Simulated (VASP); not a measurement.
# In (P6_3/mmc) in VASP: notebook

The runs below take In through single point, with r2SCAN0.

All numbers are computed with VASP 6.6.1; they aren't measurements. Logs are shortened: lines on timing, memory, paths and dates and some standing lists are left out, and cuts for length are marked.

### Step 1. The cell of the first run

It takes space group P6_3/mmc (No. 194, hexagonal). The conventional cell has a = 3.267 Å, b = 3.267 Å, c = 5.397 Å, α = 90.00°, β = 90.00°, γ = 120.00°. Within 4.3 Å of In (site symmetry -6m2) lie 12 In at 3.27 to 3.29 Å.

This isn't the form of In at room conditions, which is tetragonal.

### Step 2. Single point, r2SCAN0

Input file POSCAR:

```
In
1.0
    3.2673945583      0.0000000000      0.0000000000
   -1.6336972791      2.8296466917      0.0000000000
    0.0000000000      0.0000000000      5.3966798754
In
2
Direct
    0.6666666667      0.3333333333      0.7500000000
    0.3333333333      0.6666666667      0.2500000000
```

Input file INCAR.step1:

```
SYSTEM = In
PREC     = Accurate       ! precision mode
ENCUT    = 440            ! plane-wave cutoff, eV
EDIFF    = 1E-5           ! SCF threshold, eV
ISMEAR   = -1             ! smearing method
SIGMA    = 0.05           ! smearing width, eV
LREAL    = .FALSE.        ! projectors in reciprocal space
LASPH    = .TRUE.         ! aspherical terms in the spheres
NELM     = 120            ! most SCF steps
ALGO     = Normal         ! electronic algorithm
ISIF     = 2              ! what is computed and relaxed
LWAVE    = .TRUE.         ! write WAVECAR
GGA      = PE             ! functional
NBANDS   = 20             ! bands
GGA_COMPAT= .FALSE.
```

Input file INCAR.step2:

```
SYSTEM = In
PREC     = Accurate       ! precision mode
ENCUT    = 440            ! plane-wave cutoff, eV
EDIFF    = 1E-6           ! SCF threshold, eV
ISMEAR   = -1             ! smearing method
SIGMA    = 0.05           ! smearing width, eV
LREAL    = .FALSE.        ! projectors in reciprocal space
LASPH    = .TRUE.         ! aspherical terms in the spheres
NELM     = 120            ! most SCF steps
ALGO     = Normal         ! electronic algorithm
ISIF     = 2              ! what is computed and relaxed
LWAVE    = .FALSE.        ! write WAVECAR
LCHARG   = .TRUE.         ! write CHGCAR
METAGGA  = R2SCAN         ! meta-GGA
LHFCALC  = .TRUE.         ! exact exchange
AEXX     = 0.25           ! exact-exchange fraction
LMIXTAU  = .TRUE.       
PRECFOCK = Normal       
LELF     = .TRUE.         ! ELF
LVHAR    = .TRUE.       
ISTART   = 1            
NBANDS   = 20             ! bands
GGA_COMPAT= .FALSE.
```

Input file KPOINTS:

```
Automatic mesh
0
G
  5 5 3
  0 0 0
```

Potentials or basis: VASP PAW PBE potentials, release 64 (In_d).

The run is started by

```console
cat potpaw_PBE.64/In_d/POTCAR > POTCAR
cp INCAR.step1 INCAR
mpirun -np 1 vasp_std > vasp.out
cp INCAR.step2 INCAR
mpirun -np 1 vasp_std > vasp.out
```

OUTCAR:

```text
SYSTEM = In
   PREC = Accurate
   ENCUT = 440
   EDIFF = 1E-6
   ISMEAR = -1
   LREAL = .FALSE.
   LASPH = .TRUE.
   NELM = 120
   ISIF = 2
   METAGGA = R2SCAN
   LHFCALC = .TRUE.
   AEXX = 0.25
   PRECFOCK = Normal
   ISTART = 1

 ion  position               nearest neighbor table
   1  0.667  0.333  0.750-   2 3.29   2 3.29   2 3.29   2 3.29   2 3.29   2 3.29
   2  0.333  0.667  0.250-   1 3.29   1 3.29   1 3.29   1 3.29   1 3.29   1 3.29

  LATTYP: Found a hexagonal cell.
 ALAT       =     3.2673945583
 C/A-ratio  =     1.6516768266

  Lattice vectors:

 A1 = (   3.2673945583,   0.0000000000,   0.0000000000)
 A2 = (  -1.6336972791,   2.8296466917,   0.0000000000)
 A3 = (   0.0000000000,   0.0000000000,   5.3966798754)

Analysis of symmetry for initial positions (statically):
=====================================================================
 Subroutine PRICEL returns:
 Original cell was already a primitive cell.

 Routine SETGRP: Setting up the symmetry group for a
 hexagonal supercell.

 Subroutine GETGRP returns: Found 24 space group operations
 (whereof 12 operations were pure point group operations)
 out of a pool of 24 trial point group operations.

The static configuration has the point symmetry D_3d.
 The point group associated with its full space group is D_6h.

Analysis of symmetry for dynamics (positions and initial velocities):
=====================================================================
 Subroutine PRICEL returns:
 Original cell was already a primitive cell.

 Routine SETGRP: Setting up the symmetry group for a
 hexagonal supercell.

 Subroutine GETGRP returns: Found 24 space group operations
 (whereof 12 operations were pure point group operations)
 out of a pool of 24 trial point group operations.

The dynamic configuration has the point symmetry D_3d.
 The point group associated with its full space group is D_6h.

 Subroutine INISYM returns: Found 24 space group operations
 (whereof 12 operations are pure point group operations),
 and found     1 'primitive' translations

----------------------------------------------------------------------------------------

                                     Primitive cell

  volume of cell :      49.8954

  direct lattice vectors                    reciprocal lattice vectors
[... 74 lines left out ...]
   EDIFFG = 0.1E-04   stopping-criterion for IOM
   NSW    =      0    number of steps for IOM
   IBRION =     -1    ionic relax: 0-MD 1-quasi-New 2-CG
   NFREE  =      0    steps in history (QN), initial steepest desc. (CG)
   ISIF   =      2    stress and relaxation
   ISYM   =      3    0-nonsym 1-usesym 2-fastsym
   POTIM  = 0.5000    time-step for ionic-motion
   TEBEG  =    0.0;   TEEND  =   0.0 temperature during run
   PSTRESS=    0.0 pullay stress
   NELECT =      26.0000    total number of electrons
   NUPDOWN=      -1.0000    fix difference up-down
   EMIN   =  10.00;   EMAX   =-10.00  energy-range for DOS
   EFERMI =   0.00;   METHOD = LEGACY
   ISMEAR =    -1;   SIGMA  =   0.05  broadening in eV -4-tet -1-fermi 0-gaus
   EFERMI_NEDOS =   21; number of points for ismear=-14 and -15
   IALGO  =     38    algorithm
   IMIX   =      1    mixing-type and parameters
     AMIX     =   0.40;   BMIX     =  1.00
     AMIX_MAG =   1.60;   BMIX_MAG =  1.00
  volume/ion in A,a.u.               =      24.95       168.36
  Fermi-wavevector in a.u.,A,eV,Ry     =   1.317384  2.489495 23.612928  1.735501
  Thomas-Fermi vector in A             =   2.447429
   LORBIT       =      0    0 simple, 1 ext, 2 COOP (PROOUT), +10 PAW based schemes
   METAGGA = R2SCAN    functional components
   LHFCALC =     T    Hartree Fock is set to
   PRECFOCK=normal    Normal, Fast or Accurate (Low or Medium for compatibility)
   ENCUT4O =  -1.0   cutoff for four orbital integrals eV
   NKREDX  =     1    reduce k-point grid by
   NKREDY  =     1    reduce k-point grid by
   NKREDZ  =     1    reduce k-point grid by
   AEXX    =    0.2500 exact exchange contribution
   HFSCREEN=    0.0000 screening length (either q_TF or 0.3 A-1)
   HFSCREENC=   0.0000 screening length for correlation (either q_TF or 0.3 A-1)
   ENCUTFOCK=  -1.0 apply spherical cutoff to Coloumb kernel
   IVDW    =     0    specifies the selected vdW correction
   LEPSILON=     F    determine dielectric tensor
   LRPA    =     F    only Hartree local field effects (RPA)
 non-spin polarized calculation
  energy-cutoff  :      440.00
  volume of cell :       49.90
 maximum number of plane-waves:      1075
 NGX is ok and might be reduce to    24

 number of electron      26.0000021 magnetization

 Free energy of the ion-electron system (eV)
  ---------------------------------------------------
  ext. energy  EPLUGINS =         0.00000000
  ---------------------------------------------------
  free energy    TOTEN  =       -36.63658924 eV

  energy without entropy =      -36.62633061  energy(sigma->0) =      -36.63145992

 E-fermi :   8.1415     XC(G=0):  -8.8863

 val. band max:        8.1066530918   @ k =   0.4000  -0.0000   0.3333
 cond. band min:       8.9233326639   @ k =   0.0000   0.0000   0.3333
 fundamental gap:      0.8166795721
 Fermi energy:         8.1414617523

 k-point     1 :       0.0000    0.0000    0.0000
  band No.  band energies     occupation
      1      -9.6579      2.00000
      2      -9.5682      2.00000
      3      -9.5397      2.00000
      4      -9.5397      2.00000
      5      -9.5054      2.00000
      6      -9.5054      2.00000
[... 219 lines left out ...]
     19      19.3321      0.00000
     20      21.7535      0.00000

------------------------ aborting loop because EDIFF is reached ----------------------------------------

  FORCE on cell =-STRESS in cart. coord.  units (eV):
  Direction    XX          YY          ZZ          XY          YZ          ZX
  --------------------------------------------------------------------------------------
  -------------------------------------------------------------------------------------
  Total        0.5491446      0.5491446      0.5631345      0.0000000      0.0000000      0.0000000
  in kB       17.6334333     17.6334333     18.0826565      0.0000000      0.0000000      0.0000000
  external PRESSURE =      17.7831744 kB  Pullay stress =       0.0000000 kB

 VOLUME and BASIS-vectors are now :
 -----------------------------------------------------------------------------
  energy-cutoff  :      440.00
  volume of cell :       49.90
      direct lattice vectors                 reciprocal lattice vectors
     3.267394558  0.000000000  0.000000000     0.306054253  0.176700505  0.000000000
    -1.633697279  2.829646692  0.000000000     0.000000000  0.353401010  0.000000000
     0.000000000  0.000000000  5.396679875     0.000000000  0.000000000  0.185299114

 POSITION                                       TOTAL-FORCE (eV/Angst)
 -----------------------------------------------------------------------------------
      1.63370      0.94322      4.04751        -0.000000      0.000000      0.000000
     -0.00000      1.88643      1.34917         0.000000     -0.000000     -0.000000
 -----------------------------------------------------------------------------------
    total drift:                                0.000000     -0.000000     -0.000000

  FREE ENERGIE OF THE ION-ELECTRON SYSTEM (eV)
  ---------------------------------------------------
  free  energy   TOTEN  =       -36.6365892368 eV

  energy  without entropy=      -36.6263306070  energy(sigma->0) =      -36.63145992
```

OSZICAR.step1:

```text
N       E                     dE             d eps       ncg     rms          rms(c)
DAV:   1     0.196255898203E+03    0.19626E+03   -0.12097E+04   400   0.168E+03
DAV:   2     0.947276929077E+01   -0.18678E+03   -0.18335E+03   404   0.352E+02
DAV:   3    -0.472729768815E+01   -0.14200E+02   -0.14135E+02   468   0.114E+02
DAV:   4    -0.512329043073E+01   -0.39599E+00   -0.39584E+00   500   0.205E+01
DAV:   5    -0.514308959082E+01   -0.19799E-01   -0.19799E-01   552   0.381E+00    0.376E+00
DAV:   6    -0.509020541700E+01    0.52884E-01   -0.90710E-02   536   0.509E+00    0.169E+00
DAV:   7    -0.507927220279E+01    0.10933E-01   -0.26169E-02   540   0.248E+00    0.407E-01
DAV:   8    -0.507843199737E+01    0.84021E-03   -0.17367E-03   456   0.485E-01    0.489E-02
DAV:   9    -0.507845475333E+01   -0.22756E-04   -0.10146E-04   636   0.116E-01    0.186E-02
DAV:  10    -0.507845974675E+01   -0.49934E-05   -0.65833E-06   248   0.417E-02
   1 F= -.50784597E+01 E0= -.50731890E+01  d E =-.105416E-01
```

Wall time 16 min (1 thread of Oxide Virtual Turin-like, shared host); peak memory 0.14 GiB.

What came out:

- Free energy: -36.6366 eV
- Pressure: 1.8 GPa
- Band gap on the k mesh: zero (bands 13 and 14 overlap by 3.40 eV)

Levels at points of the mesh, in eV from the Fermi level:
| k point | band 11 | band 12 | band 13 | band 14 | band 15 | band 16 |
| --- | --- | --- | --- | --- | --- | --- |
| (0.00, 0.00, 0.00) | -12.16 | -5.62 | -4.83 | 10.33 | 10.33 | 12.29 |

Caveat: the k points lie up to 0.44 Å⁻¹ apart, too coarse for converged energies and pressures of a metal; the PAW data sets were made with another functional, which shifts forces and pressure a little; spin-orbit coupling is left out, which moves the levels of the heavy elements.

### Step 3. Single point, r2SCAN0

This run uses another cell than the first one, of 25.48 Å³/atom.

Input file POSCAR:

```
In
1.0
    3.2904051372      0.0000000000      0.0000000000
   -1.6452025686      2.8495744376      0.0000000000
    0.0000000000      0.0000000000      5.4346859154
In
2
Direct
    0.6666666667      0.3333333333      0.7500000000
    0.3333333333      0.6666666667      0.2500000000
```

Input file INCAR.step1:

```
  PREC = Accurate
  ENCUT = 440
  EDIFF = 1E-5
  ISMEAR = -1
  SIGMA = 0.05
  LREAL = F
  LASPH = T
  NELM = 120
  ALGO = Normal
  ISIF = 2
  LWAVE = T
  LCHARG = F
  NBANDS = 20
  GGA = PE
  GGA_COMPAT = F
```

Input file INCAR.step2:

```
  PREC = Accurate
  ENCUT = 440
  EDIFF = 1E-6
  ISMEAR = -1
  SIGMA = 0.05
  LREAL = F
  LASPH = T
  NELM = 120
  ALGO = Normal
  ISIF = 2
  LWAVE = F
  LCHARG = F
  METAGGA = R2SCAN
  LHFCALC = T
  AEXX = 0.25
  LMIXTAU = T
  PRECFOCK = Normal
  NBANDS = 20
  ISTART = 1
  GGA_COMPAT = F
```

Input file KPOINTS:

```
Automatic mesh
0
Gamma
  5 5 3
```

Potentials or basis: VASP PAW PBE potentials, release 64 (In_d).

The run is started by

```console
cat potpaw_PBE.64/In_d/POTCAR > POTCAR
cp INCAR.step1 INCAR
mpirun -np 1 vasp_std > vasp.out
cp INCAR.step2 INCAR
mpirun -np 1 vasp_std > vasp.out
```

Wall time 16 min (1 thread of Oxide Virtual Turin-like, shared host); peak memory 0.14 GiB.

It converged, with:

| Item | Value |
| --- | --- |
| Free energy | -36.6453 eV |
| Pressure | 0.7 GPa |
| Band gap on the k mesh | zero (bands 13 and 14 overlap by 3.34 eV) |

Stress tensor (GPa, compression positive):
```
0.64 0.00 0.00
0.00 0.64 0.00
0.00 0.00 0.85
```

Levels at points of the mesh, in eV from the Fermi level:
| k point | band 11 | band 12 | band 13 | band 14 | band 15 | band 16 |
| --- | --- | --- | --- | --- | --- | --- |
| (0.00, 0.00, 0.00) | -11.98 | -5.59 | -4.70 | 10.17 | 10.17 | 12.11 |

Caveat: the k points lie up to 0.44 Å⁻¹ apart, too coarse for converged energies and pressures of a metal; the PAW data sets were made with another functional, which shifts forces and pressure a little; spin-orbit coupling is left out, which moves the levels of the heavy elements.

The gap in the log of VASP goes by the Fermi energy; the results here count the filled bands.